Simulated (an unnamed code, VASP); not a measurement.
TiZn3: VASP beside the unnamed code

Contents of INCAR:

```
ALGO = Normal ; EDIFF = 1E-7
ENCUT = 520 ; GGA = CA
ISIF = 2 ; ISMEAR = -1
LASPH = T ; LCHARG = F
LREAL = F ; LWAVE = F
NBANDS = 32 ; NELM = 80
PREC = Accurate ; SIGMA = 0.05
```

KPOINTS

```
k-points
0
Gamma
  9 9 9
```

Contents of POSCAR:

```
TiZn3
1.0
    4.0093215403      0.0000000000      0.0000000000
    0.0000000000      4.0093215403      0.0000000000
    0.0000000000      0.0000000000      4.0093215403
Ti Zn
1 3
Direct
    0.0000000000      0.0000000000      0.0000000000
    0.0000000000      0.5000000000      0.5000000000
    0.5000000000      0.0000000000      0.5000000000
    0.5000000000      0.5000000000      0.0000000000
```

Input for the unnamed code:

```yaml
crystal:
  lattice:
    - [4.0093215403, 0.0, 0.0]
    - [0.0, 4.0093215403, 0.0]
    - [0.0, 0.0, 4.0093215403]
  atoms:
    - { symbol: Ti, position: [0.0, 0.0, 0.0] }
    - { symbol: Zn, position: [0.0, 0.5, 0.5] }
    - { symbol: Zn, position: [0.5, 0.0, 0.5] }
    - { symbol: Zn, position: [0.5, 0.5, 0.0] }
kpoints:
  mp_grid: { grid: [9, 9, 9] }
  band_path:
    path:
      - [0.0, 0.0, 0.0]
      - [0.0, 0.5, 0.0]
      - [0.5, 0.5, 0.0]
      - [0.0, 0.0, 0.0]
      - [0.5, 0.5, 0.5]
      - [0.0, 0.5, 0.0]
      - [0.5, 0.5, 0.5]
      - [0.5, 0.5, 0.0]
    npoints: 5
scf:
  occupations: { method: fermi_dirac, width: 0.05 }
hamiltonian:
  xc: lda
  pseudopotentials: { kind: all_electron, lapw: { basis_error: 0.001 } }
output:
  forces: true
  stress: true
  eigenvalues: true
```

Change from the starting cell: volume scaled by 1.06.

Alike in both runs: task single point; functional LDA; k mesh 9 × 9 × 9; occupations fermi-dirac, width 0.05 eV; no spin polarisation.

|  | VASP | unnamed code |
| --- | --- | --- |
| version | VASP 6.6.1 | unnamed code |
| potentials or method | VASP PAW LDA potentials, release 64 (Ti_sv, Zn), cutoff 520 eV | all-electron LAPW, scalar-relativistic |

|  | VASP | unnamed code | unnamed code less VASP |
| --- | --- | --- | --- |
| pressure (GPa) | -13.4 | -13.8 | -0.38 |

LDA's correlation is that of Perdew and Zunger in VASP and of Perdew and Wang (1992) in the unnamed code. The unnamed code ran all-electron here, and VASP with PAW potentials.

Cost of the runs:

|  | VASP | unnamed code |
| --- | --- | --- |
| wall time | not given | 21 s |
| run on | 1 core | 1 thread |
| processor | Intel Xeon 6975P-C (Granite Rapids) | Intel Xeon 6975P-C (Granite Rapids) |
| launch command | `mpirun -np 1 vasp_std > vasp.out` | `dft run input.yaml --threads 1 --pin off --max-ram 4096MiB --backend cpu --events-out ev --progress --plain --runs-dir out` |

Each run was timed once on a shared host, so it is rough. A run may also have computed things that aren't shown. The unnamed code was a development build. These times show the scale of the cost.
